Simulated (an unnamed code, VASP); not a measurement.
**One calculation of TiS2, two programs**

```
Ti S
1.0
     3.42334    0.00000    0.00000
    -1.71167    2.96470    0.00000
     0.00000    0.00000    5.71392
Ti S
1 2
Cartesian
  0.0000 0.0000 0.0000
  0.0000 1.9765 1.4285
  1.7117 0.9882 4.2854
```

Change from the starting cell: volume scaled by 1.01, crystal datasets.

Alike in both runs: task electric field gradients; functional PBE; k mesh 14 × 14 × 7; occupations fermi-dirac, width 0.05 eV; no spin polarisation.

|  | VASP | unnamed code |
| --- | --- | --- |
| version | VASP 6.6.1 | unnamed code |
| potentials or method | VASP PAW PBE potentials, release 64 (Ti_sv, S), cutoff 400 eV | all-electron PAW with datasets made for the crystal, scalar-relativistic |

The unnamed code gave:

* pressure (GPa): -0.5
* traceless stress, the component that is largest in VASP (GPa): 0.62
* rms of the force components (eV/Å): 0.117
* size of Vzz on the site where it differs most (V/Å²): 19.3

Estimate VASP's values.

pressure (GPa): -0.7; traceless stress, the component that is largest in VASP (GPa): 0.66; rms of the force components (eV/Å): 0.111; size of Vzz on the site where it differs most (V/Å²): 18.8.

Atom by atom the forces differ by 0.006 eV/Å (rms over components). The unnamed code ran all-electron here, and VASP with PAW potentials.

Cost of the runs:

- unnamed code: 22 s of wall time on 1 thread of an Arm Neoverse V2, started by `dft run input.yaml --threads 1 --pin off --max-ram 6144MiB --backend cpu --events-out ev --progress --plain --runs-dir out`.

Each run was timed once on a shared host, so it is rough. A run may also have computed things that aren't shown. The unnamed code was a development build.
